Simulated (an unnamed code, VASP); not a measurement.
MgO in VASP and in the unnamed code

POSCAR

```
MgO
1.0
    2.8935274667      0.0000000000      0.0000000000
   -1.4467637334      2.5058682927      0.0000000000
    0.0000000000      0.0000000000      5.0406627630
Mg O
2 2
Direct
    0.0000000000      0.0000000000      0.0000000000
    0.0000000000      0.0000000000      0.5000000000
    0.3333333333      0.6666666667      0.2500000000
    0.6666666667      0.3333333333      0.7500000000
```

File INCAR.step1:

```
  PREC = Accurate
  ENCUT = 920
  ISMEAR = 0
  SIGMA = 0.01
  LREAL = False
  LASPH = True
  NELM = 120
  NBANDS = 24
  GGA = PE
  ALGO = Normal
  EDIFF = 1E-5
  LWAVE = True
  LCHARG = False
  GGA_COMPAT = False
```

INCAR.step2

```
  PREC = Accurate
  ENCUT = 920
  EDIFF = 1E-6
  ISMEAR = 0
  SIGMA = 0.01
  LREAL = False
  LASPH = True
  NELM = 120
  ALGO = Normal
  ISIF = 2
  LWAVE = False
  LCHARG = True
  METAGGA = R2SCAN
  LMIXTAU = True
  LELF = True
  LVHAR = True
  NBANDS = 24
  ISTART = 1
  GGA_COMPAT = False
```

Contents of KPOINTS:

```
regular mesh
0
Gamma
  9 9 4
```

Input for the unnamed code:

```yaml
crystal:
  lattice:
    - [2.8935274667, 0.0, 0.0]
    - [-1.4467637334, 2.5058682927, 0.0]
    - [0.0, 0.0, 5.040662763]
  atoms:
    - { symbol: Mg, position: [0.0, 0.0, 0.0] }
    - { symbol: Mg, position: [0.0, 0.0, 0.5] }
    - { symbol: O, position: [0.3333333333, 0.6666666667, 0.25] }
    - { symbol: O, position: [0.6666666667, 0.3333333333, 0.75] }
kpoints:
  mp_grid: { grid: [9, 9, 4] }
hamiltonian:
  xc: r2scan
scf:
  occupations: { method: fixed }
  n_extra_bands: 5
output:
  forces: true
  stress: true
  eigenvalues: true
```

Alike in both runs: task single point; functional r2SCAN; k mesh 9 × 9 × 4; no spin polarisation.

|  | VASP | unnamed code |
| --- | --- | --- |
| version | VASP 6.6.1 | unnamed code |
| potentials or method | VASP PAW PBE potentials, release 64 (Mg_sv, O) | plane waves, PAW |
| plane-wave cutoff (eV) | 920 | 500 |
| occupations | gaussian, width 0.01 eV | fixed |
| valence electrons in the cell | 32 | 32 |

```tsv
	VASP	unnamed code	unnamed code less VASP
gap on the k mesh at the Fermi level (eV)	5.66	5.65	-0.013
pressure (GPa)	5.8	5.3	-0.48
traceless stress, the component that is largest in VASP (GPa)	0.53	0.31	-0.219
```

VASP's potentials were made for PBE, not for r2SCAN.

Cost of the runs:

- unnamed code: 1.4 s of wall time on 2 threads of an Intel Xeon Platinum 8488C (Sapphire Rapids), started by `dft run input.yaml --threads 2 --pin off --max-ram 2764MiB --backend cpu --events-out ev --progress --plain --runs-dir out`.

Each time is that of a single run on a shared host, so it is rough. A run may also have computed things that aren't shown. The unnamed code was a development build. These times show the scale of the cost.
